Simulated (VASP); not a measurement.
# Si3N4 (I-43d) in VASP: notebook, part 2 of 2

VASP 6.6.1.

### Step 3. Relaxation of cell and atoms, LDA

Contents of INCAR:

```
ALGO     = Normal         # electronic algorithm
EDIFF    = 1E-7           # SCF threshold, eV
EDIFFG   = -0.01          # ionic threshold
ENCUT    = 600            # plane-wave cutoff, eV
GGA      = CA             # functional
GGA_COMPAT= F            
IBRION   = 2              # ionic algorithm
ISIF     = 3              # what is computed and relaxed
ISMEAR   = -1             # smearing method
LASPH    = T              # aspherical terms in the spheres
LCHARG   = F              # write CHGCAR
LREAL    = F              # projectors in reciprocal space
LWAVE    = F              # write WAVECAR
NELM     = 120            # most SCF steps
NELMIN   = 4            
NSW      = 80             # ionic steps
PREC     = Accurate       # precision mode
SIGMA    = 0.02           # smearing width, eV
```

Contents of KPOINTS:

```
k-points
0
Gamma
  6 6 6
```

Contents of POSCAR:

```
Si3N4
1.0
   -3.2626553900      3.2626553900      3.2626553900
    3.2626553900     -3.2626553900      3.2626553900
    3.2626553900      3.2626553900     -3.2626553900
N Si
8 6
Direct
    0.5628000000      0.5628000000      0.5628000000
    0.4372000000      0.5000000000      0.0000000000
    0.5000000000      0.0000000000      0.9372000000
    0.0000000000      0.4372000000      0.5000000000
    0.9372000000      0.5000000000      0.0000000000
    0.0628000000      0.0628000000      0.0628000000
    0.0000000000      0.9372000000      0.5000000000
    0.5000000000      0.0000000000      0.4372000000
    0.2500000000      0.1250000000      0.8750000000
    0.8750000000      0.2500000000      0.1250000000
    0.7500000000      0.3750000000      0.6250000000
    0.6250000000      0.7500000000      0.3750000000
    0.1250000000      0.8750000000      0.2500000000
    0.3750000000      0.6250000000      0.7500000000
```

Potentials or basis: VASP PAW LDA potentials, release 64 (N, Si).

Command:

```console
$ cat potpaw_LDA.64/N/POTCAR potpaw_LDA.64/Si/POTCAR > POTCAR
$ mpirun -np 1 vasp_std > vasp.out
```

OUTCAR:

```text
EDIFF = 1E-7
   EDIFFG = -0.01
   ENCUT = 600
   GGA = CA
   IBRION = 2
   ISIF = 3
   ISMEAR = -1
   LASPH = T
   LREAL = F
   NELM = 120
   NELMIN = 4
   NSW = 80
   PREC = Accurate

 ion  position               nearest neighbor table
   1  0.563  0.563  0.563-  11 1.77  12 1.77  14 1.77
   2  0.437  0.500  0.000-   9 1.77  12 1.77  14 1.77
   3  0.500  0.000  0.937-   9 1.77  10 1.77  14 1.77
   4  0.000  0.437  0.500-  10 1.77  11 1.77  14 1.77
   5  0.937  0.500  0.000-  10 1.77  11 1.77  13 1.77
   6  0.063  0.063  0.063-   9 1.77  10 1.77  13 1.77
   7  0.000  0.937  0.500-   9 1.77  12 1.77  13 1.77
   8  0.500  0.000  0.437-  11 1.77  12 1.77  13 1.77
   9  0.250  0.125  0.875-   2 1.77   3 1.77   6 1.77   7 1.77  12 3.05  14 3.05  13 3.05  14 3.05
                            12 3.05  10 3.05  13 3.05  10 3.05
  10  0.875  0.250  0.125-   3 1.77   4 1.77   5 1.77   6 1.77  14 3.05  14 3.05   9 3.05  11 3.05
                            13 3.05  11 3.05   9 3.05  13 3.05
  11  0.750  0.375  0.625-   1 1.77   4 1.77   5 1.77   8 1.77  13 3.05  13 3.05  10 3.05  12 3.05
                            14 3.05  10 3.05  12 3.05  14 3.05
  12  0.625  0.750  0.375-   1 1.77   2 1.77   7 1.77   8 1.77   9 3.05  13 3.05  14 3.05   9 3.05
                            13 3.05  11 3.05  11 3.05  14 3.05
  13  0.125  0.875  0.250-   6 1.77   7 1.77   8 1.77   5 1.77  11 3.05   9 3.05  12 3.05  12 3.05
                            11 3.05  10 3.05  10 3.05   9 3.05
  14  0.375  0.625  0.750-   1 1.77   2 1.77   3 1.77   4 1.77  10 3.05  12 3.05   9 3.05   9 3.05
                            10 3.05  11 3.05  11 3.05  12 3.05

  LATTYP: Found a body centered cubic cell.
[... 196 lines left out ...]
  ext. energy  EPLUGINS =         0.00000000
  ---------------------------------------------------
  free energy    TOTEN  =      -125.15320950 eV

  energy without entropy =     -125.15320950  energy(sigma->0) =     -125.15320950

------------------------ aborting loop because EDIFF is reached ----------------------------------------

  FORCE on cell =-STRESS in cart. coord.  units (eV):
  Direction    XX          YY          ZZ          XY          YZ          ZX
  --------------------------------------------------------------------------------------
  -------------------------------------------------------------------------------------
  Total      -11.2446404    -11.2446404    -11.2446404      0.0000000      0.0000000      0.0000000
  in kB     -129.6828500   -129.6828500   -129.6828500      0.0000000      0.0000000      0.0000000
  external PRESSURE =    -129.6828500 kB  Pullay stress =       0.0000000 kB
[... 227 lines left out ...]
--------------------------------------- Ionic step        6  -------------------------------------------

 number of electron      63.9999996 magnetization

 Free energy of the ion-electron system (eV)
  ---------------------------------------------------
  ext. energy  EPLUGINS =         0.00000000
  ---------------------------------------------------
  free energy    TOTEN  =      -125.44420133 eV

  energy without entropy =     -125.44420133  energy(sigma->0) =     -125.44420133

 E-fermi :   8.3566     XC(G=0): -11.8283

 val. band max:        7.8950954601   @ k =   0.3333   0.3333   0.0000
 cond. band min:      11.9082535756   @ k =  -0.1667   0.1667   0.1667
 fundamental gap:      4.0131581156
 Fermi energy:         8.3565823980

 k-point     1 :       0.0000    0.0000    0.0000
  band No.  band energies     occupation
      1     -10.3721      2.00000
      2      -7.3117      2.00000
      3      -7.3117      2.00000
      4      -7.3117      2.00000
      5      -6.7876      2.00000
      6      -6.7876      2.00000
[... 718 lines left out ...]
  FREE ENERGIE OF THE ION-ELECTRON SYSTEM (eV)
  ---------------------------------------------------
  free  energy   TOTEN  =      -125.4442013332 eV

  energy  without entropy=     -125.4442013332  energy(sigma->0) =     -125.44420133

 reached required accuracy - stopping structural energy minimisation
```

CONTCAR:

```text
Si3N4
   1.00000000000000
    -3.2072631821002826    3.2072631821002826    3.2072631821002826
     3.2072631821002826   -3.2072631821002826    3.2072631821002826
     3.2072631821002826    3.2072631821002826   -3.2072631821002826
  N               Si
     8     6
Direct
     0.5617428418933390    0.5617428418933390    0.5617428418933390
[... 17 lines left out ...]
  0.00000000E+00  0.00000000E+00  0.00000000E+00
  0.00000000E+00  0.00000000E+00  0.00000000E+00
  0.00000000E+00  0.00000000E+00  0.00000000E+00
  0.00000000E+00  0.00000000E+00  0.00000000E+00
  0.00000000E+00  0.00000000E+00  0.00000000E+00
  0.00000000E+00  0.00000000E+00  0.00000000E+00
  0.00000000E+00  0.00000000E+00  0.00000000E+00
  0.00000000E+00  0.00000000E+00  0.00000000E+00
  0.00000000E+00  0.00000000E+00  0.00000000E+00
  0.00000000E+00  0.00000000E+00  0.00000000E+00
  0.00000000E+00  0.00000000E+00  0.00000000E+00
```

It took 11 min on 1 thread of Oxide Virtual Turin-like, shared host; peak memory 0.26 GiB.

Results:

```
Free energy                           : -125.4442 eV
Relaxed volume                        : 9.43 Å³/atom
Relaxed cell                          : a = 5.555 Å, b = 5.555 Å, c = 5.555 Å, α = 109.47°, β = 109.47°, γ = 109.47°
Space group after relaxing (to 0.1 Å) : I-43d (No. 220)
Energy gained by relaxing             : 20.8 meV/atom
Ionic steps                           : 6
Pressure after relaxing               : 0.0 GPa
Largest force after relaxing          : 0.004 eV/Å
Band gap on the k mesh                : 4.01 eV (least direct gap 4.19 eV)
```

Forces on the atoms (eV/Å):
```
N   -0.002 -0.002 -0.002
N   -0.002  0.002  0.002
N    0.002  0.002 -0.002
N    0.002 -0.002  0.002
N   -0.002  0.002  0.002
N   -0.002 -0.002 -0.002
N    0.002 -0.002  0.002
N    0.002  0.002 -0.002
Si   0.000  0.000  0.000
Si   0.000  0.000  0.000
Si   0.000  0.000  0.000
Si   0.000  0.000  0.000
Si   0.000  0.000  0.000
Si   0.000  0.000  0.000
```

Step by step:
```csv
step,energy change (eV),largest force (eV/Å),pressure (GPa),volume (Å³)
1,0.0000,0.0870,-12.97,138.92
2,0.2789,0.2492,22.09,123.39
3,-0.2895,0.0416,-0.26,132.19
4,-0.2895,0.0445,0.02,132.06
5,-0.2901,0.0341,0.03,132.04
6,-0.2910,0.0038,0.03,131.97
```

Final structure:
```
N Si
1.0
    -3.20726    3.20726    3.20726
     3.20726   -3.20726    3.20726
     3.20726    3.20726   -3.20726
N Si
8 6
Direct
  0.56174 0.56174 0.56174
  0.43826 0.50000 0.00000
  0.50000 0.00000 0.93826
  0.00000 0.43826 0.50000
  0.93826 0.50000 0.00000
  0.06174 0.06174 0.06174
  0.00000 0.93826 0.50000
  0.50000 0.00000 0.43826
  0.25000 0.12500 0.87500
  0.87500 0.25000 0.12500
  0.75000 0.37500 0.62500
  0.62500 0.75000 0.37500
  0.12500 0.87500 0.25000
  0.37500 0.62500 0.75000
```

Levels at points of the mesh, in eV from the valence-band top:
| k point | band 29 | band 30 | band 31 | band 32 | band 33 | band 34 | band 35 | band 36 |
| --- | --- | --- | --- | --- | --- | --- | --- | --- |
| (0.00, 0.00, 0.00) | -0.17 | -0.17 | -0.17 | -0.07 | 4.46 | 4.46 | 4.73 | 4.73 |
| (0.50, 0.00, 0.00) | -1.34 | -1.34 | -0.02 | -0.02 | 4.87 | 4.87 | 6.05 | 6.05 |
| (0.50, 0.50, 0.50) | -2.00 | -2.00 | -1.26 | -1.26 | 5.32 | 5.32 | 5.32 | 5.32 |
